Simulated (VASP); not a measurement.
# BaGaGeH in VASP: single point with PBE

Aim: the single point of BaGaGeH with PBE.

All numbers are computed with VASP 6.6.1; they aren't measurements. Logs are shortened: lines on timing, memory, paths and dates and some standing lists are left out, and cuts for length are marked.

## 1. The cell of the first run

The cell holds a disordered packing, 8 atoms: a = 4.538 Å, b = 5.920 Å, c = 6.547 Å, α = 90.31°, β = 95.17°, γ = 90.86°.

## 2. Single point, PBE

File INCAR:

```
SYSTEM = BaGaGeH
  PREC = Accurate
  ENCUT = 410
  EDIFF = 1E-6
  ISMEAR = 1
  SIGMA = 0.15
  LREAL = .FALSE.
  LASPH = .TRUE.
  NELM = 120
  ALGO = Normal
  ISIF = 2
  LWAVE = .FALSE.
  LCHARG = .TRUE.
  GGA = PE
  LELF = .TRUE.
  LVHAR = .TRUE.
  NBANDS = 48
  GGA_COMPAT = .FALSE.
```

File KPOINTS:

```
Automatic mesh
0
G
  3 3 2
  0 0 0
```

File POSCAR:

```
BaGaGeH
1.0
    4.5026900000     -0.0733920000     -0.5605310000
   -0.0027710000      5.9195570000     -0.0741830000
    0.2205660000      0.0465120000      6.5428840000
Ge Ba Ga H
2 2 2 2
Direct
    0.9510712371      0.1785226401      0.6758917408
    0.0553681662      0.5989546864      0.6381401274
    0.2155618610      0.6959522757      0.1883030378
    0.7051141578      0.1983561487      0.1299709728
    0.4384507518      0.0080625659      0.5683900775
    0.6638196764      0.7546494362      0.8556437293
    0.2763587382      0.3632804321      0.5218071835
    0.2497471298      0.1030511016      0.3089218223
```

Potentials or basis: VASP PAW PBE potentials, release 64 (Ge_d, Ba_sv, Ga_d, H).

Run with:

```
> cat potpaw_PBE.64/Ge_d/POTCAR potpaw_PBE.64/Ba_sv/POTCAR potpaw_PBE.64/Ga_d/POTCAR potpaw_PBE.64/H/POTCAR > POTCAR
> mpirun -np 1 vasp_std > vasp.out
```

OUTCAR:

```text
SYSTEM = BaGaGeH
   PREC = Accurate
   ENCUT = 410
   EDIFF = 1E-6
   ISMEAR = 1
   LREAL = .FALSE.
   LASPH = .TRUE.
   NELM = 120
   ISIF = 2
   GGA = PE

 ion  position               nearest neighbor table
   1  0.951  0.179  0.676-   2 2.54   5 2.56   5 2.60   4 3.27   4 3.65
   2  0.055  0.599  0.638-   1 2.54   6 2.55   3 3.15   3 3.65
   3  0.216  0.696  0.188-   8 2.53   6 3.13   2 3.15   5 3.17   6 3.19   2 3.65   4 3.72   4 3.73
                             4 3.75   4 3.80
   4  0.705  0.198  0.130-   8 2.52   8 2.71   6 3.17   1 3.27   5 3.40   1 3.65   3 3.72   3 3.73
                             3 3.75   6 3.76   3 3.80
   5  0.438  0.008  0.568-   1 2.56   6 2.56   1 2.60   3 3.17   4 3.40
   6  0.664  0.755  0.856-   2 2.55   5 2.56   3 3.13   4 3.17   3 3.19   4 3.76
   7  0.276  0.363  0.522-
   8  0.250  0.103  0.309-   4 2.52   3 2.53   4 2.71

  LATTYP: Found a triclinic cell.
 ALAT       =     4.5380390725
 B/A-ratio  =     1.8279144578
 C/A-ratio  =     1.3045331609
 COS(alpha) =     0.0039646054
 COS(beta)  =     0.0150879876
 COS(gamma) =     0.6182059636

  Lattice vectors:

 A1 = (  -4.5026900000,   0.0733920000,   0.5605310000)
 A2 = (  -4.2821240000,   0.1199040000,   7.1034150000)
 A3 = (  -0.0027710000,   5.9195570000,  -0.0741830000)

Analysis of symmetry for initial positions (statically):
=====================================================================
 Subroutine PRICEL returns:
 Original cell was already a primitive cell.

 Routine SETGRP: Setting up the symmetry group for a
 triclinic supercell.

 Subroutine GETGRP returns: Found  1 space group operations
 (whereof  1 operations were pure point group operations)
 out of a pool of  2 trial point group operations.

The static configuration has the point symmetry C_1 .

Analysis of symmetry for dynamics (positions and initial velocities):
=====================================================================
 Subroutine PRICEL returns:
 Original cell was already a primitive cell.

 Routine SETGRP: Setting up the symmetry group for a
 triclinic supercell.

 Subroutine GETGRP returns: Found  1 space group operations
 (whereof  1 operations were pure point group operations)
 out of a pool of  2 trial point group operations.

The dynamic configuration has the point symmetry C_1 .

 Subroutine INISYM returns: Found  1 space group operations
 (whereof  1 operations are pure point group operations),
 and found     1 'primitive' translations

----------------------------------------------------------------------------------------

                                     Primitive cell

  volume of cell :     175.1409

  direct lattice vectors                    reciprocal lattice vectors
     4.502690000 -0.073392000 -0.560531000     0.221161493  0.000010095 -0.007455608
    -0.002771000  5.919557000 -0.074183000     0.002592906  0.168916630 -0.001288202
     0.220566000  0.046512000  6.542884000     0.018976375  0.001916036  0.152184471

  length of vectors
     4.538039073  5.920022455  6.546765901     0.221287126  0.168941442  0.153374989

  position of ions in fractional coordinates (direct lattice)
     0.951071237  0.178522640  0.675891741
     0.055368166  0.598954686  0.638140127
     0.215561861  0.695952276  0.188303038
     0.705114158  0.198356149  0.129970973
     0.438450752  0.008062566  0.568390077
     0.663819676  0.754649436  0.855643729
     0.276358738  0.363280432  0.521807184
     0.249747130  0.103051102  0.308921822

  ion indices of the primitive-cell ions
   primitive index   ion index
                 1           1
                 2           2
                 3           3
                 4           4
                 5           5
                 6           6
                 7           7
                 8           8

----------------------------------------------------------------------------------------

 KPOINTS: Automatic mesh

Automatic generation of k-mesh.
 Grid dimensions read from file:
 generate k-points for:    3    3    2

 Generating k-lattice:

  Cartesian coordinates                     Fractional coordinates (reciprocal lattice)
     0.073720498  0.000003365 -0.002485203     0.333333333 -0.000000000  0.000000000
     0.000864302  0.056305543 -0.000429401     0.000000000  0.333333333  0.000000000
     0.009488188  0.000958018  0.076092235     0.000000000  0.000000000  0.500000000

  Length of vectors
     0.073762375  0.056313814  0.076687494

  Shift w.r.t. Gamma in fractional coordinates (k-lattice)
     0.000000000  0.000000000  0.000000000

 Subroutine IBZKPT returns following result:
 ===========================================

 Found     10 irreducible k-points:

 Following reciprocal coordinates:
            Coordinates               Weight
  0.000000  0.000000  0.000000      1.000000
  0.333333 -0.000000 -0.000000      2.000000
  0.000000  0.333333 -0.000000      2.000000
  0.333333  0.333333 -0.000000      2.000000
 -0.333333  0.333333  0.000000      2.000000
  0.000000  0.000000  0.500000      1.000000
  0.333333 -0.000000  0.500000      2.000000
  0.000000  0.333333  0.500000      2.000000
  0.333333  0.333333  0.500000      2.000000
 -0.333333  0.333333  0.500000      2.000000
   k-points           NKPTS =     10   k-points in BZ     NKDIM =     10   number of bands    NBANDS=     48
   number of dos      NEDOS =    301   number of ions     NIONS =      8
   total plane-waves  NPLWV =  57600
   dimension x,y,z NGX =    30 NGY =   40 NGZ =   48
   dimension x,y,z NGXF=    60 NGYF=   80 NGZF=   96
   ions per type =               2   2   2   2
   NGX,Y,Z   is equivalent  to a cutoff of  10.99, 11.23, 12.19 a.u.
   NGXF,Y,Z  is equivalent  to a cutoff of  21.98, 22.47, 24.38 a.u.
 SYSTEM =  BaGaGeH
   PREC   = accura    normal or accurate (medium, high low for compatibility)
   ISTART =      0    job   : 0-new  1-cont  2-samecut
   ICHARG =      2    charge: 1-file 2-atom 10-const
   ISPIN  =      1    spin polarized calculation?
   LNONCOLLINEAR =      F non collinear calculations
   LSORBIT =      F    spin-orbit coupling
   LASPH  =      T    aspherical Exc in radial PAW
   ENCUT  =  410.0 eV  30.13 Ry    5.49 a.u.   7.49  9.77 10.81*2*pi/ulx,y,z
   NELM   =    120;   NELMIN=  2; NELMDL= -5     # of ELM steps
   EDIFF  = 0.1E-05   stopping-criterion for ELM
   LREAL  =      F    real-space projection
   EDIFFG = 0.1E-04   stopping-criterion for IOM
   NSW    =      0    number of steps for IOM
   IBRION =     -1    ionic relax: 0-MD 1-quasi-New 2-CG
   NFREE  =      0    steps in history (QN), initial steepest desc. (CG)
   ISIF   =      2    stress and relaxation
   ISYM   =      2    0-nonsym 1-usesym 2-fastsym
   POTIM  = 0.5000    time-step for ionic-motion
   TEBEG  =    0.0;   TEEND  =   0.0 temperature during run
   PSTRESS=    0.0 pullay stress
   NELECT =      76.0000    total number of electrons
   NUPDOWN=      -1.0000    fix difference up-down
   EMIN   =  10.00;   EMAX   =-10.00  energy-range for DOS
   EFERMI =   0.00;   METHOD = LEGACY
   ISMEAR =     1;   SIGMA  =   0.15  broadening in eV -4-tet -1-fermi 0-gaus
   EFERMI_NEDOS =   21; number of points for ismear=-14 and -15
   IALGO  =     38    algorithm
   IMIX   =      4    mixing-type and parameters
     AMIX     =   0.40;   BMIX     =  1.00
     AMIX_MAG =   1.60;   BMIX_MAG =  1.00
  volume/ion in A,a.u.               =      21.89       147.74
  Fermi-wavevector in a.u.,A,eV,Ry     =   1.239415  2.342155 20.900591  1.536150
  Thomas-Fermi vector in A             =   2.373899
   LORBIT       =      0    0 simple, 1 ext, 2 COOP (PROOUT), +10 PAW based schemes
   GGA     = PE    functional components
   LHFCALC =     F    Hartree Fock is set to
   AEXX    =    0.0000 exact exchange contribution
   IVDW    =     0    specifies the selected vdW correction
   LEPSILON=     F    determine dielectric tensor
   LRPA    =     F    only Hartree local field effects (RPA)
 non-spin polarized calculation
 Methfessel and Paxton  Order N= 1 SIGMA  =   0.15
  energy-cutoff  :      410.00
  volume of cell :      175.14
 maximum number of plane-waves:      3323
 NGX is ok and might be reduce to    30

 number of electron      76.0000010 magnetization

 Free energy of the ion-electron system (eV)
  ---------------------------------------------------
  ext. energy  EPLUGINS =         0.00000000
  ---------------------------------------------------
  free energy    TOTEN  =       -24.66369062 eV

  energy without entropy =      -24.66028469  energy(sigma->0) =      -24.66255531

 E-fermi :   3.9097     XC(G=0):  -9.5795

 val. band max:        3.9064902714   @ k =   0.3333   0.3333   0.5000
 cond. band min:       4.0635430747   @ k =   0.0000   0.3333  -0.0000
 fundamental gap:      0.1570528033
 Fermi energy:         3.9096620967

 k-point     1 :       0.0000    0.0000    0.0000
  band No.  band energies     occupation
      1     -24.4329      2.00000
      2     -24.1595      2.00000
      3     -20.5685      2.00000
      4     -20.5068      2.00000
      5     -20.4853      2.00000
      6     -20.4540      2.00000
[... 40 lines left out ...]
     47       7.7933      0.00000
     48       7.9527      0.00000

 k-point     2 :       0.3333   -0.0000   -0.0000
  band No.  band energies     occupation
      1     -24.3823      2.00000
      2     -24.1917      2.00000
      3     -20.5684      2.00000
      4     -20.5072      2.00000
      5     -20.4852      2.00000
      6     -20.4541      2.00000
[... 40 lines left out ...]
     47       8.1700      0.00000
     48       8.7633      0.00000

 k-point     3 :       0.0000    0.3333   -0.0000
  band No.  band energies     occupation
      1     -24.3928      2.00000
      2     -24.2021      2.00000
      3     -20.5652      2.00000
      4     -20.5071      2.00000
      5     -20.4839      2.00000
      6     -20.4539      2.00000
[... 346 lines left out ...]
     47       7.9652      0.00000
     48       8.3367      0.00000

 k-point    10 :      -0.3333    0.3333    0.5000
  band No.  band energies     occupation
      1     -24.3709      2.00000
      2     -24.2021      2.00000
      3     -20.5652      2.00000
      4     -20.5072      2.00000
      5     -20.4840      2.00000
      6     -20.4539      2.00000
[... 40 lines left out ...]
     47       8.2151      0.00000
     48       8.3398      0.00000

------------------------ aborting loop because EDIFF is reached ----------------------------------------

  FORCE on cell =-STRESS in cart. coord.  units (eV):
  Direction    XX          YY          ZZ          XY          YZ          ZX
  --------------------------------------------------------------------------------------
  -------------------------------------------------------------------------------------
  Total        4.0847823      5.2438833      3.4847350     -0.0004724      1.4558162     -3.0802182
  in kB       37.3673156     47.9706935     31.8781226     -0.0043218     13.3177089    -28.1776298
  external PRESSURE =      39.0720439 kB  Pullay stress =       0.0000000 kB

 VOLUME and BASIS-vectors are now :
 -----------------------------------------------------------------------------
  energy-cutoff  :      410.00
  volume of cell :      175.14
      direct lattice vectors                 reciprocal lattice vectors
     4.502690000 -0.073392000 -0.560531000     0.221161493  0.000010095 -0.007455608
    -0.002771000  5.919557000 -0.074183000     0.002592906  0.168916630 -0.001288202
     0.220566000  0.046512000  6.542884000     0.018976375  0.001916036  0.152184471

 POSITION                                       TOTAL-FORCE (eV/Angst)
 -----------------------------------------------------------------------------------
      4.43096      1.01841      3.87593         0.248287     -0.728031     -0.033942
      0.38840      3.57116      4.09981         0.589404      0.356412      0.309770
      1.01021      4.11267      1.05959        -0.216664     -0.543993      0.038232
      3.20303      1.12848      0.44043         0.228501      0.815570      0.113626
      2.09955      0.04199      3.47255        -0.671778      0.538277      0.249080
      3.17561      4.45827      5.17030        -0.169155     -0.592192     -0.371093
      1.35844      2.15445      3.23227        -0.054883      0.320237      0.191783
      1.19239      0.60606      1.87360         0.046288     -0.166281     -0.497456
 -----------------------------------------------------------------------------------
    total drift:                                0.000157     -0.000295      0.000396

  FREE ENERGIE OF THE ION-ELECTRON SYSTEM (eV)
  ---------------------------------------------------
  free  energy   TOTEN  =       -24.6636906159 eV

  energy  without entropy=      -24.6602846932  energy(sigma->0) =      -24.66255531
```

It took 93 s on 1 thread of Intel Xeon (Emerald Rapids), shared host; peak memory 0.25 GiB.

Results:

| Property | Result |
| --- | --- |
| Free energy | -24.6637 eV |
| Pressure | 3.9 GPa |
| Largest force | 0.896 eV/Å |
| Band gap on the k mesh | zero (bands 38 and 39 overlap by 0.08 eV) |

Forces on the atoms (eV/Å):
```
Ge   0.248 -0.728 -0.034
Ge   0.589  0.356  0.310
Ba  -0.217 -0.544  0.038
Ba   0.229  0.816  0.114
Ga  -0.672  0.538  0.249
Ga  -0.169 -0.592 -0.371
H   -0.055  0.320  0.192
H    0.046 -0.166 -0.497
```

Caveat: the k points lie up to 0.48 Å⁻¹ apart; spin-orbit coupling is left out, which moves the levels of the heavy elements.

The gap in the log of VASP goes by the Fermi energy; the results here count the filled bands.